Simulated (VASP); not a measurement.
# Si25C24 (a cell with a defect) in VASP: single point with PBE

Aim: the single point of Si25C24 (a cell with a defect) with PBE.

Program: VASP 6.6.1. These are calculated values, not measurements. Logs are shortened: lines on timing, memory, paths and dates and some standing lists are left out, and cuts for length are marked.

## 1. The cell of the first run

The cell holds a defect, 49 atoms: a = 7.999 Å, b = 7.999 Å, c = 7.999 Å, α = 84.05°, β = 84.05°, γ = 84.05°.

## 2. Single point, PBE, collinear spin (with an interstitial atom, then relaxed in part)

Contents of INCAR:

```
SYSTEM = Si25C24
  PREC = Accurate
  ENCUT = 520
  EDIFF = 1E-6
  ISMEAR = 0
  SIGMA = 0.01
  LREAL = Auto
  LASPH = .TRUE.
  NELM = 200
  ALGO = Normal
  ISIF = 2
  LWAVE = .FALSE.
  LCHARG = .FALSE.
  ISPIN = 2
  MAGMOM = 0 0 0 0 0.1 0 0 0 0.1 0 0 0.1 0 0.1 0 0 0 0 0.1 0 0 0.1 0 0 0.1 0 0 0 0 0 0 0 0 0 0 0 0 0 0 0 0 0.1 0 0 0 0 0 0.1 0.1
  LORBIT = 11
  GGA = PE
  NBANDS = 132
  NELECT = 193.0
  GGA_COMPAT = .FALSE.
  KPAR = 2
  NCORE = 2
```

Contents of KPOINTS:

```
Automatic mesh
0
Gamma
  2 2 2
  0.5 0.5 0.5
```

Contents of POSCAR:

```
Si25C24
1.0
    3.0919365161      5.3553911397      5.0742922929
   -6.1838730322      0.0000000000      5.0742922929
    3.0919365161     -5.3553911397      5.0742922929
Si C
25 24
Direct
    0.3343329076      0.6645655913      0.5027823412
    0.6665036988      0.9978066261      0.8291916053
    0.4995029752      0.8298001792      0.1670652000
    0.5027823412      0.3343329076      0.6645655913
    0.3570750068      0.1746974365      0.9931494971
    0.6645655913      0.5027823412      0.3343329076
    0.9978066261      0.8291916053      0.6665036988
    0.8291916053      0.6665036988      0.9978066261
    0.1746974365      0.9931494971      0.3570750068
    0.8298001792      0.1670652000      0.4995029752
    0.1670652000      0.4995029752      0.8298001792
    0.9931494971      0.3570750068      0.1746974365
    0.5009532780      0.6648786679      0.8315257181
    0.8159282840      0.9900028400      0.1622057839
    0.6648786679      0.8315257181      0.5009532780
    0.6685737200      0.3356095833      0.9983444471
    0.5005698126      0.1679023150      0.3346887028
    0.8315257181      0.5009532780      0.6648786679
    0.1622057839      0.8159282840      0.9900028400
    0.9983444471      0.6685737200      0.3356095833
    0.3356095833      0.9983444471      0.6685737200
    0.9900028400      0.1622057839      0.8159282840
    0.3346887028      0.5005698126      0.1679023150
    0.1679023150      0.3346887028      0.5005698126
    0.0846805984      0.0846805984      0.0846805984
    0.4581805190      0.7912175838      0.6262606795
    0.7882991609      0.1255982890      0.9560759828
    0.6174862236      0.9573047690      0.2942657660
    0.6262606795      0.4581805190      0.7912175838
    0.4627332809      0.2944841745      0.1275610310
    0.7912175838      0.6262606795      0.4581805190
    0.1255982890      0.9560759828      0.7882991609
    0.9560759828      0.7882991609      0.1255982890
    0.2944841745      0.1275610310      0.4627332809
    0.9573047690      0.2942657660      0.6174862236
    0.2942657660      0.6174862236      0.9573047690
    0.1275610310      0.4627332809      0.2944841745
    0.2926791850      0.4559290104      0.6262089168
    0.6220413278      0.7931280081      0.9580532660
    0.4559290104      0.6262089168      0.2926791850
    0.4619933317      0.1253052639      0.7877797503
    0.2873029963      0.9620644297      0.1251546821
    0.6262089168      0.2926791850      0.4559290104
    0.9580532660      0.6220413278      0.7931280081
    0.7877797503      0.4619933317      0.1253052639
    0.1253052639      0.7877797503      0.4619933317
    0.7931280081      0.9580532660      0.6220413278
    0.1251546821      0.2873029963      0.9620644297
    0.9620644297      0.1251546821      0.2873029963
```

Potentials or basis: VASP PAW PBE potentials, release 64 (Si, C).

Run with:

```sh
cat potpaw_PBE.64/Si/POTCAR potpaw_PBE.64/C/POTCAR > POTCAR
mpirun -np 4 vasp_std > vasp.out
```

OUTCAR:

```text
SYSTEM = Si25C24
   PREC = Accurate
   ENCUT = 520
   EDIFF = 1E-6
   ISMEAR = 0
   LREAL = Auto
   LASPH = .TRUE.
   NELM = 200
   ISIF = 2
   ISPIN = 2
   LORBIT = 11
   GGA = PE
   NELECT = 193.0

 ion  position               nearest neighbor table
   1  0.334  0.665  0.503-  40 1.89  38 1.89  46 1.89  26 1.90   9 2.98  11 3.05   4 3.06   6 3.06
                            13 3.07  24 3.08  15 3.08   7 3.10   3 3.10  23 3.10  21 3.10  20 3.12
   2  0.667  0.998  0.829-  41 1.88  39 1.89  47 1.89  27 1.91   5 2.97  22 3.01  14 3.02  21 3.06
                            15 3.07  10 3.07   8 3.07   7 3.07  13 3.09   4 3.10   3 3.13  16 3.15
   3  0.500  0.830  0.167-  40 1.87  39 1.88  28 1.89  42 1.95  14 2.95   6 3.05  23 3.06   8 3.07
                             1 3.10  15 3.10   9 3.11  13 3.11   5 3.12   2 3.13  17 3.14
   4  0.503  0.334  0.665-  38 1.89  43 1.89  41 1.89  29 1.90   5 2.98  10 3.05   1 3.06   6 3.06
                            18 3.07  17 3.08  13 3.08   2 3.10  11 3.10  24 3.10  16 3.10  21 3.12
   5  0.357  0.175  0.993-  41 1.83  30 1.83  48 2.00  42 2.01  25 2.38  16 2.93   2 2.97   4 2.98
                            23 3.06  17 3.06  11 3.11  21 3.11   3 3.12
   6  0.665  0.503  0.334-  43 1.89  40 1.89  45 1.89  31 1.90  12 2.98   3 3.05   4 3.06   1 3.06
                            15 3.07  23 3.08  18 3.08   8 3.10  10 3.10  17 3.10  20 3.10  16 3.12
   7  0.998  0.829  0.667-  46 1.88  47 1.89  44 1.89  32 1.91   9 2.97  19 3.01  22 3.02  20 3.06
                            18 3.07  11 3.07   2 3.07   8 3.07  15 3.09   1 3.10  10 3.13  21 3.15
   8  0.829  0.667  0.998-  45 1.88  44 1.89  39 1.89  33 1.91  12 2.97  14 3.01  19 3.02  16 3.06
                            13 3.07   3 3.07   2 3.07   7 3.07  18 3.09   6 3.10  11 3.13  20 3.15
   9  0.175  0.993  0.357-  46 1.83  34 1.83  42 2.00  49 2.01  25 2.38  21 2.93   7 2.97   1 2.98
[... 47 lines left out ...]
  40  0.456  0.626  0.293-   3 1.87  23 1.89   1 1.89   6 1.89
  41  0.462  0.125  0.788-   5 1.83   2 1.88  21 1.89   4 1.89
  42  0.287  0.962  0.125-  25 1.85   3 1.95   9 2.00   5 2.01  19 2.07
  43  0.626  0.293  0.456-  10 1.87  17 1.89   6 1.89   4 1.89
  44  0.958  0.622  0.793-  11 1.88   8 1.89   7 1.89  18 1.91
  45  0.788  0.462  0.125-  12 1.83   8 1.88  16 1.89   6 1.89
  46  0.125  0.788  0.462-   9 1.83   7 1.88  20 1.89   1 1.89
  47  0.793  0.958  0.622-  10 1.88   7 1.89   2 1.89  15 1.91
  48  0.125  0.287  0.962-  25 1.85  11 1.95   5 2.00  12 2.01  22 2.07
  49  0.962  0.125  0.287-  25 1.85  10 1.95  12 2.00   9 2.01  14 2.07

  LATTYP: Found a trigonal (rhomboedric) cell.
 ALAT       =     7.9992954660
 COS(alpha) =     0.1035854227

  Lattice vectors:

 A1 = (   3.0919365161,   5.3553911397,   5.0742922929)
 A2 = (  -6.1838730322,   0.0000000000,   5.0742922929)
 A3 = (   3.0919365161,  -5.3553911397,   5.0742922929)

Analysis of symmetry for initial positions (statically):
=====================================================================
 Subroutine PRICEL returns:
 Original cell was already a primitive cell.

 Routine SETGRP: Setting up the symmetry group for a
 trigonal (rhombohedral) supercell.

 Subroutine GETGRP returns: Found  3 space group operations
[... 255 lines left out ...]
 Fermi energy:         9.4115255227

 spin component 1

 k-point     1 :       0.2500    0.2500    0.2500
  band No.  band energies     occupation
      1      -7.5362      1.00000
      2      -6.2716      1.00000
      3      -5.7930      1.00000
      4      -5.7884      1.00000
      5      -5.1625      1.00000
      6      -4.9980      1.00000
[... 211 lines left out ...]
    107      12.4514      0.00000
    108      12.5245      0.00000
 Fermi energy:         9.4115255227

 spin component 2

 k-point     1 :       0.2500    0.2500    0.2500
  band No.  band energies     occupation
      1      -7.4542      1.00000
      2      -6.2395      1.00000
      3      -5.7647      1.00000
      4      -5.7602      1.00000
      5      -5.1476      1.00000
      6      -4.9713      1.00000
[... 211 lines left out ...]
    107      12.4807      0.00000
    108      12.5820      0.00000
 [bands above 108 left out]

------------------------ aborting loop because EDIFF is reached ----------------------------------------

  FORCE on cell =-STRESS in cart. coord.  units (eV):
  Direction    XX          YY          ZZ          XY          YZ          ZX
  --------------------------------------------------------------------------------------
  -------------------------------------------------------------------------------------
  Total      -23.2898176    -23.2898176    -17.3827251     -0.0000000      0.0000000      0.0000000
  in kB      -74.0164370    -74.0164370    -55.2433428     -0.0000000      0.0000000      0.0000000
  external PRESSURE =     -67.7587389 kB  Pullay stress =       0.0000000 kB

 VOLUME and BASIS-vectors are now :
 -----------------------------------------------------------------------------
  energy-cutoff  :      520.00
  volume of cell :      504.14
      direct lattice vectors                 reciprocal lattice vectors
     3.091936516  5.355391140  5.074292293     0.053903651  0.093363862  0.065690606
    -6.183873032  0.000000000  5.074292293    -0.107807302  0.000000000  0.065690606
     3.091936516 -5.355391140  5.074292293     0.053903651 -0.093363862  0.065690606

 POSITION                                       TOTAL-FORCE (eV/Angst)
 -----------------------------------------------------------------------------------
     -1.52128     -0.90211      7.61997        -0.001707     -0.000038      0.002592
     -1.54571     -0.87126     12.65276        -0.005123     -0.000059      0.007857
     -3.07039      1.78033      7.59301        -0.003201     -0.002492      0.005930
      1.54189     -0.86641      7.61997         0.000886     -0.001459      0.002592
      3.09450     -3.40643      7.73790        -0.001982     -0.007295     -0.002596
     -0.02061      1.76853      7.61997         0.000820      0.001497      0.002592
[... 41 lines left out ...]
      1.58497     -4.48198      6.97473        -0.005526      0.003867     -0.000632
      3.08902      3.61361      6.97473        -0.000586     -0.006719     -0.000632
 -----------------------------------------------------------------------------------
    total drift:                               -0.000000     -0.000000      0.011445

  FREE ENERGIE OF THE ION-ELECTRON SYSTEM (eV)
  ---------------------------------------------------
  free  energy   TOTEN  =      -388.3385812082 eV

  energy  without entropy=     -388.3385812082  energy(sigma->0) =     -388.33858121

 total charge

# of ion       s       p       d       tot
------------------------------------------
    1        0.700   0.942   0.000   1.643
    2        0.701   0.942   0.000   1.644
    3        0.701   0.921   0.000   1.622
    4        0.700   0.942   0.000   1.643
    5        0.713   0.940   0.000   1.653
    6        0.700   0.942   0.000   1.643
[... 41 lines left out ...]
   48        0.838   1.643   0.000   2.481
   49        0.838   1.643   0.000   2.481
--------------------------------------------------
tot         37.724  64.034   0.000 101.758

 magnetization (x)

# of ion       s       p       d       tot
------------------------------------------
    1        0.000   0.000   0.000   0.000
    2        0.001   0.002   0.000   0.003
    3        0.003   0.008   0.000   0.011
    4        0.000   0.000   0.000   0.000
    5        0.000   0.001   0.000   0.002
    6        0.000   0.000   0.000   0.000
[... 41 lines left out ...]
   48        0.002   0.015   0.000   0.017
   49        0.002   0.015   0.000   0.017
--------------------------------------------------
tot          0.180   0.320   0.000   0.500
```

Wall time 1.9 min (4 MPI ranks of Intel Xeon Platinum 8488C (Sapphire Rapids), shared host); peak memory 0.45 GiB.

What came out:

- Free energy: -388.3386 eV
- Largest force: 0.020 eV/Å
- Net moment: 1.00 μB per cell
- Site moments: Si +0.00, +0.01, +0.22 (each value once); C +0.00, +0.02, +0.01 (each value once) μB
- Valence electrons inside the program's atomic spheres: Si 1.64, 1.62, 1.65, 1.63, 1.72 (each value once); C 2.53, 2.51, 2.54, 2.55, 2.52, 2.48 (each value once)

Forces on the atoms (eV/Å):
```
Si  -0.002  0.000  0.003
Si  -0.005  0.000  0.008
Si  -0.003 -0.002  0.006
Si   0.001 -0.001  0.003
Si  -0.002 -0.007 -0.003
Si   0.001  0.001  0.003
Si   0.003  0.004  0.008
Si   0.003 -0.004  0.008
Si  -0.005  0.005 -0.003
Si  -0.001  0.004  0.006
Si   0.004 -0.002  0.006
Si   0.007  0.002 -0.003
Si   0.002  0.001 -0.007
Si  -0.001  0.006  0.000
Si   0.000 -0.003 -0.007
Si   0.002  0.003 -0.004
Si   0.003 -0.002 -0.002
Si  -0.002  0.001 -0.007
Si  -0.005 -0.003  0.000
Si  -0.003  0.001 -0.004
Si   0.001 -0.003 -0.004
Si   0.005 -0.002  0.000
Si   0.000  0.003 -0.002
Si  -0.003 -0.002 -0.002
Si   0.000  0.000  0.020
C   -0.005  0.006 -0.002
C   -0.007 -0.002 -0.007
C    0.000 -0.005  0.001
C   -0.003 -0.007 -0.002
C   -0.003  0.006  0.007
C    0.008  0.001 -0.002
C    0.001  0.007 -0.007
C    0.006 -0.005 -0.007
C    0.007  0.000  0.007
C   -0.004  0.003  0.001
C    0.005  0.002  0.001
C   -0.003 -0.006  0.007
C    0.004  0.002 -0.005
C   -0.001  0.003 -0.001
C    0.000 -0.005 -0.005
C   -0.005 -0.002  0.000
C    0.006  0.003 -0.001
C   -0.004  0.002 -0.005
C   -0.002 -0.003 -0.001
C    0.004 -0.003  0.000
C    0.001  0.005  0.000
C    0.004 -0.001 -0.001
C   -0.006  0.004 -0.001
C   -0.001 -0.007 -0.001
```

Caveat: the cell carries a net charge on a neutralising background, which shifts energy and pressure; the cell differs from its parent crystal (with an interstitial atom, then relaxed in part); the cell is charged against a uniform background, so pressure and absolute levels hang on convention.
